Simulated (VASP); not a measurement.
# Na (P6_3/mmc) in VASP: further runs

The runs below take Na through single point, relaxation of shape and atoms at fixed volume, with LDA.

All numbers are computed with VASP 6.6.1; they aren't measurements. Logs are shortened: lines on timing, memory, paths and dates and some standing lists are left out, and cuts for length are marked.

### 1 The cell of the first run

Symmetry: P6_3/mmc, No. 194, hexagonal system. The conventional cell has a = 3.624 Å, b = 3.624 Å, c = 5.872 Å, α = 90.00°, β = 90.00°, γ = 120.00°. Na (site symmetry -6m2) has 12 Na at 3.61 to 3.62 Å within 4.7 Å.

This isn't the form of Na at room conditions, which is bcc.

### 2 Single point, LDA (33.40 Å³/atom)

INCAR reads:

```
  PREC = Accurate
  ENCUT = 520
  EDIFF = 1E-6
  ISMEAR = -1
  SIGMA = 0.05
  LREAL = F
  LASPH = T
  NELM = 80
  ALGO = Normal
  ISIF = 2
  LWAVE = F
  LCHARG = F
  GGA = CA
  NBANDS = 14
```

KPOINTS reads:

```
Automatic mesh
0
Gamma
  12 12 7
```

POSCAR reads:

```
Na
1.0
    3.6243901095      0.0000000000      0.0000000000
   -1.8121950548      3.1388139080      0.0000000000
    0.0000000000      0.0000000000      5.8715119774
Na
2
Direct
    0.3333333333      0.6666666667      0.2500000000
    0.6666666667      0.3333333333      0.7500000000
```

Potentials or basis: VASP PAW LDA potentials, release 64 (Na_pv).

Launch:

```
$ cat potpaw_LDA.64/Na_pv/POTCAR > POTCAR
$ mpirun -np 1 vasp_std > vasp.out
```

OUTCAR:

```text
PREC = Accurate
   ENCUT = 520
   EDIFF = 1E-6
   ISMEAR = -1
   LREAL = F
   LASPH = T
   NELM = 80
   ISIF = 2
   GGA = CA

 ion  position               nearest neighbor table
   1  0.333  0.667  0.250-
   2  0.667  0.333  0.750-

  LATTYP: Found a hexagonal cell.
 ALAT       =     3.6243901095
 C/A-ratio  =     1.6200000000

  Lattice vectors:

 A1 = (   3.6243901095,   0.0000000000,   0.0000000000)
 A2 = (  -1.8121950548,   3.1388139080,   0.0000000000)
 A3 = (   0.0000000000,   0.0000000000,   5.8715119774)

Analysis of symmetry for initial positions (statically):
=====================================================================
 Subroutine PRICEL returns:
 Original cell was already a primitive cell.

 Routine SETGRP: Setting up the symmetry group for a
 hexagonal supercell.

 Subroutine GETGRP returns: Found 24 space group operations
 (whereof 12 operations were pure point group operations)
 out of a pool of 24 trial point group operations.

The static configuration has the point symmetry D_3d.
 The point group associated with its full space group is D_6h.

Analysis of symmetry for dynamics (positions and initial velocities):
=====================================================================
 Subroutine PRICEL returns:
 Original cell was already a primitive cell.

 Routine SETGRP: Setting up the symmetry group for a
 hexagonal supercell.

 Subroutine GETGRP returns: Found 24 space group operations
 (whereof 12 operations were pure point group operations)
 out of a pool of 24 trial point group operations.

The dynamic configuration has the point symmetry D_3d.
 The point group associated with its full space group is D_6h.

 Subroutine INISYM returns: Found 24 space group operations
 (whereof 12 operations are pure point group operations),
 and found     1 'primitive' translations

----------------------------------------------------------------------------------------

                                     Primitive cell

  volume of cell :      66.7960

  direct lattice vectors                    reciprocal lattice vectors
     3.624390110  0.000000000  0.000000000     0.275908489  0.159295841  0.000000000
    -1.812195055  3.138813908  0.000000000     0.000000000  0.318591681  0.000000000
[... 91 lines left out ...]
   ISIF   =      2    stress and relaxation
   ISYM   =      2    0-nonsym 1-usesym 2-fastsym
   POTIM  = 0.5000    time-step for ionic-motion
   TEBEG  =    0.0;   TEEND  =   0.0 temperature during run
   PSTRESS=    0.0 pullay stress
   NELECT =      14.0000    total number of electrons
   NUPDOWN=      -1.0000    fix difference up-down
   EMIN   =  10.00;   EMAX   =-10.00  energy-range for DOS
   EFERMI =   0.00;   METHOD = LEGACY
   ISMEAR =    -1;   SIGMA  =   0.05  broadening in eV -4-tet -1-fermi 0-gaus
   EFERMI_NEDOS =   21; number of points for ismear=-14 and -15
   IALGO  =     38    algorithm
   IMIX   =      4    mixing-type and parameters
     AMIX     =   0.40;   BMIX     =  1.00
     AMIX_MAG =   1.60;   BMIX_MAG =  1.00
  volume/ion in A,a.u.               =      33.40       225.38
  Fermi-wavevector in a.u.,A,eV,Ry     =   0.972450  1.837664 12.866476  0.945659
  Thomas-Fermi vector in A             =   2.102750
   LORBIT       =      0    0 simple, 1 ext, 2 COOP (PROOUT), +10 PAW based schemes
   GGA     = CA    functional components
   LHFCALC =     F    Hartree Fock is set to
   AEXX    =    0.0000 exact exchange contribution
   IVDW    =     0    specifies the selected vdW correction
   LEPSILON=     F    determine dielectric tensor
   LRPA    =     F    only Hartree local field effects (RPA)
 non-spin polarized calculation
  energy-cutoff  :      520.00
  volume of cell :       66.80
 maximum number of plane-waves:      1822
 NGX is ok and might be reduce to    28

 number of electron      14.0000012 magnetization

 Free energy of the ion-electron system (eV)
  ---------------------------------------------------
  ext. energy  EPLUGINS =         0.00000000
  ---------------------------------------------------
  free energy    TOTEN  =        -2.91341794 eV

  energy without entropy =       -2.90583440  energy(sigma->0) =       -2.90962617

 E-fermi :   0.4697     XC(G=0):  -7.0269

 val. band max:        0.4565315614   @ k =   0.1667   0.1667   0.2857
 cond. band min:       0.4776759753   @ k =   0.0833   0.0833   0.1429
 fundamental gap:      0.0211444138
 Fermi energy:         0.4696518012

 k-point     1 :       0.0000    0.0000    0.0000
  band No.  band energies     occupation
      1     -24.4487      2.00000
      2     -24.4032      2.00000
      3     -24.4032      2.00000
      4     -24.3958      2.00000
      5     -24.3958      2.00000
      6     -24.3958      2.00000
      7      -3.0444      2.00000
      8       1.0944      0.00001
      9       1.5384      0.00000
     10      10.9328      0.00000
     11      10.9328      0.00000
     12      11.3553      0.00000
     13      11.3553      0.00000
     14      11.5554      0.00000
[... 377 lines left out ...]
      1     -24.4371      2.00000
      2     -24.4279      2.00000
      3     -24.4247      2.00000
      4     -24.4114      2.00000
      5     -24.4032      2.00000
      6     -24.4013      2.00000
      7      -1.2244      2.00000
      8       1.7721      0.00000
      9       3.5484      0.00000
     10       4.4629      0.00000
     11       6.4916      0.00000
     12       8.2513      0.00000
     13       8.4312      0.00000
     14      10.1494      0.00000

 [... further k-points ...]

------------------------ aborting loop because EDIFF is reached ----------------------------------------

  FORCE on cell =-STRESS in cart. coord.  units (eV):
  Direction    XX          YY          ZZ          XY          YZ          ZX
  --------------------------------------------------------------------------------------
  -------------------------------------------------------------------------------------
  Total        0.0117580      0.0117580     -0.0018871     -0.0000000      0.0000000      0.0000000
  in kB        0.2820287      0.2820287     -0.0452635     -0.0000000      0.0000000      0.0000000
  external PRESSURE =       0.1729313 kB  Pullay stress =       0.0000000 kB

 VOLUME and BASIS-vectors are now :
 -----------------------------------------------------------------------------
  energy-cutoff  :      520.00
  volume of cell :       66.80
      direct lattice vectors                 reciprocal lattice vectors
     3.624390110  0.000000000  0.000000000     0.275908489  0.159295841  0.000000000
    -1.812195055  3.138813908  0.000000000     0.000000000  0.318591681  0.000000000
     0.000000000  0.000000000  5.871511977     0.000000000  0.000000000  0.170313882

 POSITION                                       TOTAL-FORCE (eV/Angst)
 -----------------------------------------------------------------------------------
     -0.00000      2.09254      1.46788         0.000000      0.000000      0.000000
      1.81220      1.04627      4.40363        -0.000000     -0.000000      0.000000
 -----------------------------------------------------------------------------------
    total drift:                                0.000000     -0.000000      0.000000

  FREE ENERGIE OF THE ION-ELECTRON SYSTEM (eV)
  ---------------------------------------------------
  free  energy   TOTEN  =        -2.9134179364 eV

  energy  without entropy=       -2.9058343962  energy(sigma->0) =       -2.90962617
```

stdout:

```text
POSCAR found type information on POSCAR Na
 POSCAR found :  1 types and       2 ions
 scaLAPACK will be used
 LDA part: xc-table for (Slater(with rela. corr.)+CA(PZ))
 , standard interpolation
 POSCAR, INCAR and KPOINTS ok, starting setup
 FFT: planning ... GRIDC
 FFT: planning ... GRID_SOFT
 FFT: planning ... GRID
 WAVECAR not read
 entering main loop
```

Wall time 71 s (1 thread of Oxide Virtual Turin-like, shared host); peak memory 0.15 GiB.

Results:

```yaml
Free_energy: -2.9134 eV
Pressure: 0.0 GPa
Band_gap_on_the_k_mesh: zero (bands 7 and 8 overlap by 4.14 eV)
```

Levels at points of the mesh, in eV from the Fermi level:
```csv
k point,band 4,band 5,band 6,band 7,band 8,band 9,band 10,band 11
"(0.00, 0.00, 0.00)",-24.87,-24.87,-24.87,-3.51,0.62,1.07,10.46,10.46
"(0.50, 0.00, 0.00)",-24.88,-24.88,-24.87,0.23,0.36,4.08,4.13,4.68
```

### 3 Single point, LDA (33.40 Å³/atom)

INCAR reads:

```
SYSTEM = Na
PREC = Accurate ; ENCUT = 520
EDIFF = 1E-6 ; ISMEAR = -1
SIGMA = 0.05 ; LREAL = .FALSE.
LASPH = .TRUE. ; NELM = 60
ALGO = Normal ; ISIF = 2
LWAVE = .FALSE. ; LCHARG = .TRUE.
LELF = .TRUE. ; LVHAR = .TRUE.
NBANDS = 14
```

KPOINTS reads:

```
Automatic mesh
0
G
  12 12 7
  0 0 0
```

POSCAR is that of step 2.

Potentials or basis: VASP PAW LDA potentials, release 64 (Na_pv).

Launch:

```
$ cat potpaw_LDA.64/Na_pv/POTCAR > POTCAR
$ mpirun -np 1 vasp_std > vasp.out
```

OUTCAR:

```text
SYSTEM = Na
   PREC = Accurate
   ENCUT = 520
   EDIFF = 1E-6
   ISMEAR = -1
   LREAL = .FALSE.
   LASPH = .TRUE.
   NELM = 60
   ISIF = 2

 ion  position               nearest neighbor table
   1  0.333  0.667  0.250-
   2  0.667  0.333  0.750-

  LATTYP: Found a hexagonal cell.
 ALAT       =     3.6243901095
 C/A-ratio  =     1.6200000000

  Lattice vectors:

 A1 = (   3.6243901095,   0.0000000000,   0.0000000000)
 A2 = (  -1.8121950548,   3.1388139080,   0.0000000000)
 A3 = (   0.0000000000,   0.0000000000,   5.8715119774)

Analysis of symmetry for initial positions (statically):
=====================================================================
 Subroutine PRICEL returns:
 Original cell was already a primitive cell.

 Routine SETGRP: Setting up the symmetry group for a
 hexagonal supercell.

 Subroutine GETGRP returns: Found 24 space group operations
 (whereof 12 operations were pure point group operations)
 out of a pool of 24 trial point group operations.

The static configuration has the point symmetry D_3d.
 The point group associated with its full space group is D_6h.

Analysis of symmetry for dynamics (positions and initial velocities):
=====================================================================
 Subroutine PRICEL returns:
 Original cell was already a primitive cell.

 Routine SETGRP: Setting up the symmetry group for a
 hexagonal supercell.

 Subroutine GETGRP returns: Found 24 space group operations
 (whereof 12 operations were pure point group operations)
 out of a pool of 24 trial point group operations.

The dynamic configuration has the point symmetry D_3d.
 The point group associated with its full space group is D_6h.

 Subroutine INISYM returns: Found 24 space group operations
 (whereof 12 operations are pure point group operations),
 and found     1 'primitive' translations

[... 120 lines left out ...]
   LHFCALC =     F    Hartree Fock is set to
   AEXX    =    0.0000 exact exchange contribution
   IVDW    =     0    specifies the selected vdW correction
   LEPSILON=     F    determine dielectric tensor
   LRPA    =     F    only Hartree local field effects (RPA)
 non-spin polarized calculation
  energy-cutoff  :      520.00
  volume of cell :       66.80
 maximum number of plane-waves:      1822
 NGX is ok and might be reduce to    28

 number of electron      14.0000012 magnetization

 Free energy of the ion-electron system (eV)
  ---------------------------------------------------
  ext. energy  EPLUGINS =         0.00000000
  ---------------------------------------------------
  free energy    TOTEN  =        -2.91341794 eV

  energy without entropy =       -2.90583440  energy(sigma->0) =       -2.90962617

 E-fermi :   0.4697     XC(G=0):  -7.0269

 val. band max:        0.4565315614   @ k =   0.1667   0.1667   0.2857
 cond. band min:       0.4776759753   @ k =   0.0833   0.0833   0.1429
 fundamental gap:      0.0211444138
 Fermi energy:         0.4696518012

 k-point     1 :       0.0000    0.0000    0.0000
  band No.  band energies     occupation
      1     -24.4487      2.00000
      2     -24.4032      2.00000
      3     -24.4032      2.00000
      4     -24.3958      2.00000
      5     -24.3958      2.00000
      6     -24.3958      2.00000
      7      -3.0444      2.00000
      8       1.0944      0.00001
      9       1.5384      0.00000
     10      10.9328      0.00000
     11      10.9328      0.00000
     12      11.3553      0.00000
     13      11.3553      0.00000
     14      11.5554      0.00000
[... 377 lines left out ...]
      1     -24.4371      2.00000
      2     -24.4279      2.00000
      3     -24.4247      2.00000
      4     -24.4114      2.00000
      5     -24.4032      2.00000
      6     -24.4013      2.00000
      7      -1.2244      2.00000
      8       1.7721      0.00000
      9       3.5484      0.00000
     10       4.4629      0.00000
     11       6.4916      0.00000
     12       8.2513      0.00000
     13       8.4312      0.00000
     14      10.1494      0.00000

 [... further k-points ...]

------------------------ aborting loop because EDIFF is reached ----------------------------------------

  FORCE on cell =-STRESS in cart. coord.  units (eV):
  Direction    XX          YY          ZZ          XY          YZ          ZX
  --------------------------------------------------------------------------------------
  -------------------------------------------------------------------------------------
  Total        0.0117580      0.0117580     -0.0018871     -0.0000000      0.0000000      0.0000000
  in kB        0.2820287      0.2820287     -0.0452635     -0.0000000      0.0000000      0.0000000
  external PRESSURE =       0.1729313 kB  Pullay stress =       0.0000000 kB

 VOLUME and BASIS-vectors are now :
 -----------------------------------------------------------------------------
  energy-cutoff  :      520.00
  volume of cell :       66.80
      direct lattice vectors                 reciprocal lattice vectors
     3.624390110  0.000000000  0.000000000     0.275908489  0.159295841  0.000000000
    -1.812195055  3.138813908  0.000000000     0.000000000  0.318591681  0.000000000
     0.000000000  0.000000000  5.871511977     0.000000000  0.000000000  0.170313882

 POSITION                                       TOTAL-FORCE (eV/Angst)
 -----------------------------------------------------------------------------------
     -0.00000      2.09254      1.46788         0.000000      0.000000      0.000000
      1.81220      1.04627      4.40363        -0.000000     -0.000000      0.000000
 -----------------------------------------------------------------------------------
    total drift:                                0.000000     -0.000000      0.000000

  FREE ENERGIE OF THE ION-ELECTRON SYSTEM (eV)
  ---------------------------------------------------
  free  energy   TOTEN  =        -2.9134179364 eV

  energy  without entropy=       -2.9058343962  energy(sigma->0) =       -2.90962617
```

It took 62 s on 1 thread of Oxide Virtual Turin-like, shared host; peak memory 0.15 GiB.

What came out:

```
Free energy            : -2.9134 eV
Pressure               : 0.0 GPa
Band gap on the k mesh : zero (bands 7 and 8 overlap by 4.14 eV)
```

### 4 Relaxation of shape and atoms at fixed volume, LDA

This run uses another cell than the first one, of 15.03 Å³/atom.

INCAR reads:

```
PREC     = Accurate       # precision mode
ENCUT    = 600            # plane-wave cutoff, eV
EDIFF    = 1E-6           # SCF threshold, eV
ISMEAR   = -1             # smearing method
SIGMA    = 0.05           # smearing width, eV
LREAL    = F              # projectors in reciprocal space
LASPH    = T              # aspherical terms in the spheres
NELM     = 60             # most SCF steps
ALGO     = Normal         # electronic algorithm
ISIF     = 4              # what is computed and relaxed
LWAVE    = F              # write WAVECAR
LCHARG   = F              # write CHGCAR
IBRION   = 2              # ionic algorithm
NSW      = 50             # ionic steps
EDIFFG   = -0.005         # ionic threshold
```

KPOINTS reads:

```
regular mesh
0
Gamma
  12 12 7
```

POSCAR reads:

```
Na
1.0
    2.7774043276      0.0000000000      0.0000000000
   -1.3887021638      2.4053027042      0.0000000000
    0.0000000000      0.0000000000      4.4993950107
Na
2
Direct
    0.3333333333      0.6666666667      0.2500000000
    0.6666666667      0.3333333333      0.7500000000
```

Launch:

```
$ cat potpaw_LDA.64/Na_pv/POTCAR > POTCAR
$ mpirun -np 1 vasp_std > vasp.out
```

Run time: 62 s. Hardware: 1 thread of Oxide Virtual Turin-like, shared host; peak memory 0.11 GiB.

Results (log left out):

```
Free energy               : -0.9424 eV
Energy gained by relaxing : 0.0 meV/atom
Ionic steps               : 3
Pressure after relaxing   : 33.2 GPa
Band gap on the k mesh    : zero (bands 7 and 8 overlap by 5.87 eV)
```

Final structure:
```
Na
1.0
     2.77965    0.00000    0.00000
    -1.38983    2.40725    0.00000
     0.00000    0.00000    4.49213
Na
2
Cartesian
  0.0000 1.6048 1.1230
  1.3898 0.8024 3.3691
```

Levels at points of the mesh, in eV from the Fermi level:
```
           k point  band 4  band 5  band 6  band 7  band 8  band 9  band 10  band 11
(0.00, 0.00, 0.00)  -25.17  -25.17  -25.17   -5.85    0.88    1.90    15.55    15.55
(0.50, 0.00, 0.00)  -25.37  -25.30  -25.24    0.17    0.79    5.05     6.57     6.89
```

### 5 Relaxation of shape and atoms at fixed volume, LDA

This run uses another cell than the first one, of 17.37 Å³/atom.

INCAR reads:

```
ALGO = Normal ; EDIFF = 1E-7
EDIFFG = -0.005 ; ENCUT = 600
IBRION = 2 ; ISIF = 4
ISMEAR = -1 ; LASPH = True
LCHARG = False ; LREAL = False
LWAVE = False ; NELM = 80
NSW = 50 ; PREC = Accurate
SIGMA = 0.05
```

KPOINTS reads:

```
k-points
0
Gamma
  12 12 7
```

POSCAR reads:

```
Na
1.0
    2.9145357345      0.0000000000      0.0000000000
   -1.4572678672      2.5240619863      0.0000000000
    0.0000000000      0.0000000000      4.7215478899
Na
2
Direct
    0.3333333333      0.6666666667      0.2500000000
    0.6666666667      0.3333333333      0.7500000000
```

Launch:

```
$ cat potpaw_LDA.64/Na_pv/POTCAR > POTCAR
$ mpirun -np 1 vasp_std > vasp.out
```

It took 40 s on 1 thread of Oxide Virtual Turin-like, shared host; peak memory 0.12 GiB.

It converged, with:

```
Free energy             : -1.7102 eV
Pressure after relaxing : 20.5 GPa
Band gap on the k mesh  : zero (bands 7 and 8 overlap by 5.57 eV)
```

Final structure:
```
CELL_PARAMETERS angstrom
2.91454 0.00000 0.00000
-1.45727 2.52406 0.00000
0.00000 0.00000 4.72155
ATOMIC_POSITIONS crystal
Na 0.33333 0.66667 0.25000
Na 0.66667 0.33333 0.75000
```

Levels at points of the mesh, in eV from the Fermi level:
```csv
k point,band 5,band 6,band 7,band 8,band 9,band 10
"(0.00, 0.00, 0.00)",-24.95,-24.95,-5.34,0.79,1.76,14.60
"(0.50, 0.00, 0.00)",-25.04,-24.99,0.19,0.71,4.94,6.05
```

### 6 The runs side by side

```tsv
task	cell	cutoff (eV)	gap on the mesh (eV)	pressure (GPa)
single point	a = 3.624, b = 3.624, c = 5.872 Å, angles 90.0, 90.0, 120.0°, 2 atoms	520	none	0.0
relaxation of shape and atoms at fixed volume	relaxed from a = 2.777, b = 2.777, c = 4.499 Å, angles 90.0, 90.0, 120.0°, 2 atoms	600	none	33.2
relaxation of shape and atoms at fixed volume	relaxed from a = 2.915, b = 2.915, c = 4.722 Å, angles 90.0, 90.0, 120.0°, 2 atoms	600	none	20.5
```

Alike in all rows: level LDA; potentials or basis VASP PAW LDA potentials, release 64 (Na_pv); no spin polarisation; k mesh 12 × 12 × 7; smearing fermi-dirac 0.05 eV.

Absolute energies hang on the potentials; compare differences alone.

The gap in the log of VASP goes by the Fermi energy; the results here count the filled bands.